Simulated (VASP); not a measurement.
# ZnS7 (P-6m2) in VASP: further runs

Runs on ZnS7. Level: PBE. Tasks: single point.

Everything below comes from runs of VASP 6.6.1. Logs are shortened: lines on timing, memory, paths and dates and some standing lists are left out, and cuts for length are marked.

## Step 1: The cell of the first run

It takes space group P-6m2 (No. 187, hexagonal). The conventional cell has a = 6.545 Å, b = 6.545 Å, c = 3.899 Å, α = 90.00°, β = 90.00°, γ = 120.00°. Zn (site symmetry -6m2) has 12 S at 2.63 to 3.31 Å within 3.5 Å. Within 3.1 Å of S (site symmetry mm2) lie 8 S at 2.38 to 2.96 Å. Within 3.5 Å of S (site symmetry mm2) lie 2 Zn at 2.63 Å and 10 S at 2.96 to 3.48 Å. S (site symmetry -6m2) has 6 S at 2.38 Å within 3.1 Å.

The cell was generated, and may not be a known phase.

## Step 2: Single point, PBE

Contents of INCAR:

```
PREC     = Accurate       # precision mode
ENCUT    = 500            # plane-wave cutoff, eV
EDIFF    = 1E-6           # SCF threshold, eV
ISMEAR   = 0              # smearing method
SIGMA    = 0.2            # smearing width, eV
LREAL    = False          # projectors in reciprocal space
LASPH    = True           # aspherical terms in the spheres
NELM     = 120            # most SCF steps
ALGO     = Normal         # electronic algorithm
ISIF     = 2              # what is computed and relaxed
LWAVE    = False          # write WAVECAR
LCHARG   = False          # write CHGCAR
GGA      = PE             # functional
NBANDS   = 37             # bands
GGA_COMPAT= False
```

Contents of KPOINTS:

```
regular mesh
0
Gamma
  3 3 3
```

Contents of POSCAR:

```
ZnS7
1.0
    6.5450128062     -0.0000000028      0.0000000000
   -3.2725064007      5.6681473597      0.0000000000
    0.0000000000      0.0000000000      3.8986695521
Zn S
1 7
Direct
    0.0000000000      0.0000000000      0.0000000000
    0.4543865885      0.9087731770      0.0000000000
    0.4543865885      0.5456134115      0.0000000000
    0.0912268230      0.5456134115      0.0000000000
    0.3125853348      0.1562926674      0.5000000000
    0.8437073326      0.1562926674      0.5000000000
    0.8437073326      0.6874146652      0.5000000000
    0.3333333333      0.6666666667      0.5000000000
```

Potentials or basis: VASP PAW PBE potentials, release 64 (Zn, S).

The run is started by

```console
> cat potpaw_PBE.64/Zn/POTCAR potpaw_PBE.64/S/POTCAR > POTCAR
> mpirun -np 1 vasp_std > vasp.out
```

OUTCAR:

```text
PREC = Accurate
   ENCUT = 500
   EDIFF = 1E-6
   ISMEAR = 0
   LREAL = False
   LASPH = True
   NELM = 120
   ISIF = 2
   GGA = PE

 ion  position               nearest neighbor table
   1  0.000  0.000  0.000-   5 2.63   5 2.63   6 2.63   6 2.63   7 2.63   7 2.63
   2  0.454  0.909  0.000-   4 2.38   3 2.38   8 2.38   8 2.38
   3  0.454  0.546  0.000-   4 2.38   2 2.38   8 2.38   8 2.38
   4  0.091  0.546  0.000-   3 2.38   2 2.38   8 2.38   8 2.38
   5  0.313  0.156  0.500-   1 2.63   1 2.63
   6  0.844  0.156  0.500-   1 2.63   1 2.63
   7  0.844  0.687  0.500-   1 2.63   1 2.63
   8  0.333  0.667  0.500-   4 2.38   4 2.38   2 2.38   2 2.38   3 2.38   3 2.38

  LATTYP: Found a hexagonal cell.
 ALAT       =     6.5450128062
 C/A-ratio  =     0.5956702710

  Lattice vectors:

 A1 = (   6.5450128062,  -0.0000000028,   0.0000000000)
 A2 = (  -3.2725064007,   5.6681473597,   0.0000000000)
 A3 = (   0.0000000000,   0.0000000000,   3.8986695521)

Analysis of symmetry for initial positions (statically):
=====================================================================
 Subroutine PRICEL returns:
 Original cell was already a primitive cell.

 Routine SETGRP: Setting up the symmetry group for a
 hexagonal supercell.

 Subroutine GETGRP returns: Found 12 space group operations
 (whereof 12 operations were pure point group operations)
 out of a pool of 24 trial point group operations.

The static configuration has the point symmetry D_3h.

Analysis of symmetry for dynamics (positions and initial velocities):
=====================================================================
 Subroutine PRICEL returns:
 Original cell was already a primitive cell.

 Routine SETGRP: Setting up the symmetry group for a
 hexagonal supercell.

 Subroutine GETGRP returns: Found 12 space group operations
 (whereof 12 operations were pure point group operations)
 out of a pool of 24 trial point group operations.

The dynamic configuration has the point symmetry D_3h.

 Subroutine INISYM returns: Found 12 space group operations
 (whereof 12 operations are pure point group operations),
 and found     1 'primitive' translations

[... 88 lines left out ...]
   LREAL  =      F    real-space projection
   EDIFFG = 0.1E-04   stopping-criterion for IOM
   NSW    =      0    number of steps for IOM
   IBRION =     -1    ionic relax: 0-MD 1-quasi-New 2-CG
   NFREE  =      0    steps in history (QN), initial steepest desc. (CG)
   ISIF   =      2    stress and relaxation
   ISYM   =      2    0-nonsym 1-usesym 2-fastsym
   POTIM  = 0.5000    time-step for ionic-motion
   TEBEG  =    0.0;   TEEND  =   0.0 temperature during run
   PSTRESS=    0.0 pullay stress
   NELECT =      54.0000    total number of electrons
   NUPDOWN=      -1.0000    fix difference up-down
   EMIN   =  10.00;   EMAX   =-10.00  energy-range for DOS
   EFERMI =   0.00;   METHOD = LEGACY
   ISMEAR =     0;   SIGMA  =   0.20  broadening in eV -4-tet -1-fermi 0-gaus
   EFERMI_NEDOS =   21; number of points for ismear=-14 and -15
   IALGO  =     38    algorithm
   IMIX   =      4    mixing-type and parameters
     AMIX     =   0.40;   BMIX     =  1.00
     AMIX_MAG =   1.60;   BMIX_MAG =  1.00
  volume/ion in A,a.u.               =      18.08       122.00
  Fermi-wavevector in a.u.,A,eV,Ry     =   1.178827  2.227660 18.907105  1.389633
  Thomas-Fermi vector in A             =   2.315149
   LORBIT       =      0    0 simple, 1 ext, 2 COOP (PROOUT), +10 PAW based schemes
   GGA     = PE    functional components
   LHFCALC =     F    Hartree Fock is set to
   AEXX    =    0.0000 exact exchange contribution
   IVDW    =     0    specifies the selected vdW correction
   LEPSILON=     F    determine dielectric tensor
   LRPA    =     F    only Hartree local field effects (RPA)
 non-spin polarized calculation
 Gauss-broadening in eV      SIGMA  =   0.20
  energy-cutoff  :      500.00
  volume of cell :      144.63
 maximum number of plane-waves:      3702
 NGX is ok and might be reduce to    48

 number of electron      54.0000012 magnetization

 Free energy of the ion-electron system (eV)
  ---------------------------------------------------
  ext. energy  EPLUGINS =         0.00000000
  ---------------------------------------------------
  free energy    TOTEN  =       -24.21890689 eV

  energy without entropy =      -24.16647755  energy(sigma->0) =      -24.19269222

 E-fermi :   5.3423     XC(G=0): -10.2983

 val. band max:        5.1656597748   @ k =   0.3333  -0.0000   0.0000
 cond. band min:       5.3729799340   @ k =   0.3333   0.3333   0.0000
 fundamental gap:      0.2073201592
 Fermi energy:         5.3423295049

 k-point     1 :       0.0000    0.0000    0.0000
  band No.  band energies     occupation
      1     -12.9662      2.00000
      2      -7.9018      2.00000
      3      -7.9018      2.00000
      4      -7.7070      2.00000
      5      -6.3217      2.00000
      6      -6.3217      2.00000
[... 229 lines left out ...]
     36      11.5236      0.00000
     37      12.8008      0.00000

------------------------ aborting loop because EDIFF is reached ----------------------------------------

  FORCE on cell =-STRESS in cart. coord.  units (eV):
  Direction    XX          YY          ZZ          XY          YZ          ZX
  --------------------------------------------------------------------------------------
  -------------------------------------------------------------------------------------
  Total       -0.3320921     -0.3320921      0.0486528      0.0000000      0.0000000      0.0000000
  in kB       -3.6787565     -3.6787565      0.5389520      0.0000000      0.0000000      0.0000000
  external PRESSURE =      -2.2728537 kB  Pullay stress =       0.0000000 kB

 VOLUME and BASIS-vectors are now :
 -----------------------------------------------------------------------------
  energy-cutoff  :      500.00
  volume of cell :      144.63
      direct lattice vectors                 reciprocal lattice vectors
     6.545012806 -0.000000003  0.000000000     0.152788089  0.088212244  0.000000000
    -3.272506401  5.668147360  0.000000000     0.000000000  0.176424489  0.000000000
     0.000000000  0.000000000  3.898669552     0.000000000  0.000000000  0.256497758

 POSITION                                       TOTAL-FORCE (eV/Angst)
 -----------------------------------------------------------------------------------
      0.00000      0.00000      0.00000        -0.000000     -0.000000     -0.000000
      0.00000      5.15106      0.00000        -0.000000     -0.095900     -0.000000
      1.18844      3.09262      0.00000        -0.083052      0.047950      0.000000
     -1.18844      3.09262      0.00000         0.083052      0.047950      0.000000
      1.53441      0.88589      1.94933        -0.001531     -0.000884      0.000000
      5.01061      0.88589      1.94933         0.001531     -0.000884      0.000000
      3.27251      3.89637      1.94933         0.000000      0.001768      0.000000
      0.00000      3.77876      1.94933        -0.000000     -0.000000     -0.000000
 -----------------------------------------------------------------------------------
    total drift:                                0.000001     -0.000000     -0.000000

  FREE ENERGIE OF THE ION-ELECTRON SYSTEM (eV)
  ---------------------------------------------------
  free  energy   TOTEN  =       -24.2189068907 eV

  energy  without entropy=      -24.1664775473  energy(sigma->0) =      -24.19269222
```

OSZICAR:

```text
N       E                     dE             d eps       ncg     rms          rms(c)
DAV:   1     0.396585110331E+03    0.39659E+03   -0.23259E+04   444   0.139E+03
DAV:   2     0.212174264967E+02   -0.37537E+03   -0.35796E+03   492   0.311E+02
DAV:   3    -0.236404737988E+02   -0.44858E+02   -0.43359E+02   563   0.110E+02
DAV:   4    -0.252269508451E+02   -0.15865E+01   -0.15714E+01   512   0.211E+01
DAV:   5    -0.252641852686E+02   -0.37234E-01   -0.37217E-01   571   0.348E+00    0.252E+01
DAV:   6    -0.243063562088E+02    0.95783E+00   -0.56790E+00   591   0.225E+01    0.164E+01
DAV:   7    -0.242768193984E+02    0.29537E-01   -0.20880E+00   561   0.629E+00    0.862E+00
DAV:   8    -0.242194988894E+02    0.57321E-01   -0.37421E-01   534   0.358E+00    0.991E-01
DAV:   9    -0.242192576620E+02    0.24123E-03   -0.47638E-02   584   0.164E+00    0.481E-01
DAV:  10    -0.242188712712E+02    0.38639E-03   -0.69626E-03   521   0.429E-01    0.181E-01
DAV:  11    -0.242188939006E+02   -0.22629E-04   -0.12171E-03   510   0.168E-01    0.109E-01
DAV:  12    -0.242188981953E+02   -0.42947E-05   -0.13998E-04   558   0.696E-02    0.438E-02
DAV:  13    -0.242189071972E+02   -0.90019E-05   -0.38498E-05   497   0.326E-02    0.179E-02
DAV:  14    -0.242189068907E+02    0.30647E-06   -0.23341E-06   411   0.102E-02
   1 F= -.24218907E+02 E0= -.24192692E+02  d E =-.524293E-01
```

stdout:

```text
POSCAR found type information on POSCAR ZnS
 POSCAR found :  2 types and       8 ions
 scaLAPACK will be used
 LDA part: xc-table for (Slater+PW92), standard interpolation
 POSCAR, INCAR and KPOINTS ok, starting setup
 FFT: planning ... GRIDC
 FFT: planning ... GRID_SOFT
 FFT: planning ... GRID
 WAVECAR not read
 entering main loop
```

It took 28 s on 1 thread of Intel Xeon (Emerald Rapids), shared host; peak memory 0.24 GiB.

What came out:

| Property | Result |
| --- | --- |
| Free energy | -24.2189 eV |
| Pressure | -0.2 GPa |
| Largest force | 0.096 eV/Å |
| Band gap on the k mesh | zero (bands 27 and 28 overlap by 0.79 eV) |

Forces in eV/Å, atoms in the order of the input:
```
Zn   0.000  0.000  0.000
S    0.000 -0.096  0.000
S   -0.083  0.048  0.000
S    0.083  0.048  0.000
S   -0.002 -0.001  0.000
S    0.002 -0.001  0.000
S    0.000  0.002  0.000
S    0.000  0.000  0.000
```

Stress tensor (GPa, compression positive):
```
-0.37  0.00  0.00
 0.00 -0.37  0.00
 0.00  0.00  0.05
```

Levels at points of the mesh, in eV from the Fermi level:
| k point | band 25 | band 26 | band 27 | band 28 | band 29 | band 30 |
| --- | --- | --- | --- | --- | --- | --- |
| (0.00, 0.00, 0.00) | -1.93 | -0.74 | -0.74 | 0.20 | 0.20 | 1.93 |

Caveat: the k points lie up to 0.54 Å⁻¹ apart, too coarse for converged energies and pressures of a metal; semilocal functionals underestimate gaps, and a narrow one can read as zero.

## Step 3: Single point, PBE

This run uses another cell than the first one, of 17.01 Å³/atom.

Contents of INCAR:

```
PREC = Accurate
ENCUT = 500
EDIFF = 1E-6
ISMEAR = 0
SIGMA = 0.2
LREAL = F
LASPH = T
NELM = 120
ALGO = Normal
ISIF = 2
LWAVE = F
LCHARG = F
GGA = PE
NBANDS = 37
GGA_COMPAT = F
```

Contents of KPOINTS:

```
Automatic mesh
0
Gamma
  3 3 3
```

Contents of POSCAR:

```
ZnS7
1.0
    6.7765607683      0.0000000028      0.0000000000
   -3.3882803865      5.8686737743      0.0000000000
    0.0000000000      0.0000000000      3.4223525928
Zn S
1 7
Direct
    0.0000000000      0.0000000000      0.0000000000
   -0.0089837308      0.4955081346      0.0000000000
    0.5044918654      1.0089837308      0.0000000000
    0.5044918654      0.4955081346      0.0000000000
    0.1676047976      0.8323952024      0.5000000000
    0.1676047976      0.3352095952      0.5000000000
    0.6647904048      0.8323952024      0.5000000000
    0.6666666667      0.3333333333      0.5000000000
```

Potentials or basis: VASP PAW PBE potentials, release 64 (Zn, S).

The run is started by

```console
> cat potpaw_PBE.64/Zn/POTCAR potpaw_PBE.64/S/POTCAR > POTCAR
> mpirun -np 1 vasp_std > vasp.out
```

Wall time 76 s (1 thread of Intel Xeon (Emerald Rapids), shared host); peak memory 0.24 GiB.

It converged, with:

```yaml
Free_energy: -24.6090 eV
Pressure: 0.1 GPa
Largest_force: 0.038 eV/Å
Band_gap_on_the_k_mesh: zero (bands 27 and 28 overlap by 0.31 eV)
```

Forces on the atoms (eV/Å):
```
Zn   0.000  0.000  0.000
S   -0.033 -0.019  0.000
S    0.000  0.038  0.000
S    0.033 -0.019  0.000
S    0.005 -0.003  0.000
S    0.000  0.005  0.000
S   -0.005 -0.003  0.000
S    0.000  0.000  0.000
```

Stress tensor (GPa, compression positive):
```
-0.23  0.00  0.00
 0.00 -0.23  0.00
 0.00  0.00  0.68
```

Levels at points of the mesh, in eV from the Fermi level:
| k point | band 23 | band 24 | band 25 | band 26 | band 27 | band 28 | band 29 | band 30 | band 31 | band 32 |
| --- | --- | --- | --- | --- | --- | --- | --- | --- | --- | --- |
| (0.00, 0.00, 0.00) | -1.86 | -1.86 | -1.43 | -0.36 | -0.36 | 0.24 | 0.24 | 1.54 | 1.54 | 2.24 |

Caveat: the k points lie up to 0.61 Å⁻¹ apart; semilocal functionals underestimate gaps, and a narrow one can read as zero.

The gap in the log of VASP goes by the Fermi energy; the results here count the filled bands.